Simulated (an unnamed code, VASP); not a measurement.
B3C2Br: VASP beside the unnamed code

```xyz
6
Lattice="3.4479 0.0000 0.0000 0.0000 3.4479 0.0000 0.0000 0.0000 7.2350" Properties=species:S:1:pos:R:3 pbc="T T T"
B     0.0000    0.0000    3.9814
B     1.7240    1.7240    5.1435
B     0.0000    0.0000    5.5898
C     1.7240    0.0000    5.2202
C     0.0000    1.7240    5.2202
Br    0.0000    0.0000    2.1197
```

Alike in both runs: functional PBE; k mesh 12 × 12 × 6; occupations gaussian, width 0.1 eV; no spin polarisation.

The unnamed code relaxed the structure, and its values are those at the end. VASP's run is a single point on that final structure, the one shown.

|  | VASP | unnamed code |
| --- | --- | --- |
| version | VASP 6.6.1 | unnamed code |
| potentials or method | VASP PAW PBE potentials, release 64 (B, C, Br) | scalar-relativistic, plane waves, PAW |
| plane-wave cutoff (eV) | 520 | 420 |
| valence electrons in the cell | 24 | 24 |

VASP gave:

```
gap on the k mesh at the Fermi level (eV) : none
pressure (GPa)                            : 0.1
rms of the force components (eV/Å)        : 0.005
```

Q: Which values does the unnamed code return?

A: gap on the k mesh at the Fermi level (eV): none; pressure (GPa): 0.0; rms of the force components (eV/Å): 0.001.

A gap of «none» marks a metal or a gap that the smearing closes.

Cost of the runs:

- unnamed code: 94 s of wall time on 1 thread of an Arm Neoverse V2, started by `dft run input.yaml --threads 1 --pin off --max-ram 2560MiB --backend cpu --events-out ev --progress --plain --runs-dir out`.

Each run was timed once on a shared host, so it is rough. The unnamed code's time covers its whole relaxation, of 6 steps. The unnamed code was a development build.
